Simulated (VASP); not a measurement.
Wanted: the native input for a VASP 6.6.1 run.

```
Task                               : single point
Functional                         : HSE06
Potentials or basis                : VASP PAW PBE potentials, release 64 (Ga_d, P)
Cutoff                             : 400 eV
k mesh                             : 6 × 6 × 6
Occupations                        : gaussian, width 0.01 eV
Spin                               : no spin polarisation
Dipole correction                  : no
Grid for exact exchange (PRECFOCK) : Normal
Further INCAR settings             : ALGO = Normal; EDIFF = 1e-06; NBANDS = 16
Share of exact exchange            : 0.25
Screening parameter                : 0.2079 1/Å
```

GaP:

```
Ga P
1.0
     0.00000    2.72541    2.72541
     2.72541    0.00000    2.72541
     2.72541    2.72541    0.00000
Ga P
1 1
Direct
  0.00000 0.00000 0.00000
  0.25000 0.25000 0.25000
```

One way to write it, as run:

POSCAR

```
GaP
1.0
    0.0000000000      2.7254102038      2.7254102038
    2.7254102038      0.0000000000      2.7254102038
    2.7254102038      2.7254102038      0.0000000000
Ga P
1 1
Direct
    0.0000000000      0.0000000000      0.0000000000
    0.2500000000      0.2500000000      0.2500000000
```

INCAR.step1

```
SYSTEM = GaP
PREC = Accurate
ENCUT = 400
EDIFF = 1E-5
ISMEAR = 0
SIGMA = 0.01
LREAL = .FALSE.
LASPH = .TRUE.
NELM = 120
ALGO = Normal
ISIF = 2
LWAVE = .TRUE.
NBANDS = 16
GGA = PE
GGA_COMPAT = .FALSE.
```

INCAR.step2

```
SYSTEM = GaP
PREC = Accurate
ENCUT = 400
EDIFF = 1E-6
ISMEAR = 0
SIGMA = 0.01
LREAL = .FALSE.
LASPH = .TRUE.
NELM = 120
ALGO = Normal
ISIF = 2
LWAVE = .FALSE.
LCHARG = .TRUE.
GGA = PE
LHFCALC = .TRUE.
HFSCREEN = 0.2079
PRECFOCK = Normal
LELF = .TRUE.
LVHAR = .TRUE.
NBANDS = 16
ISTART = 1
GGA_COMPAT = .FALSE.
```

KPOINTS

```
regular mesh
0
G
  6 6 6
  0 0 0
```

Potentials or basis: VASP PAW PBE potentials, release 64 (Ga_d, P).

Run with:

```console
$ cat potpaw_PBE.64/Ga_d/POTCAR potpaw_PBE.64/P/POTCAR > POTCAR
$ cp INCAR.step1 INCAR
$ mpirun -np 1 vasp_std > vasp.out
$ cp INCAR.step2 INCAR
$ mpirun -np 1 vasp_std > vasp.out
```

It gave:

The pressure is 0.3 GPa. The band gap on the k mesh is 2.29 eV (least direct gap 2.79 eV).

Caveat: the PAW data sets were made with another functional, which shifts forces and pressure a little.

It took 26 min on 1 thread of AMD EPYC 7R43 64-Core Processor (Zen 3), with other jobs on the host, peak memory 0.23 GiB.
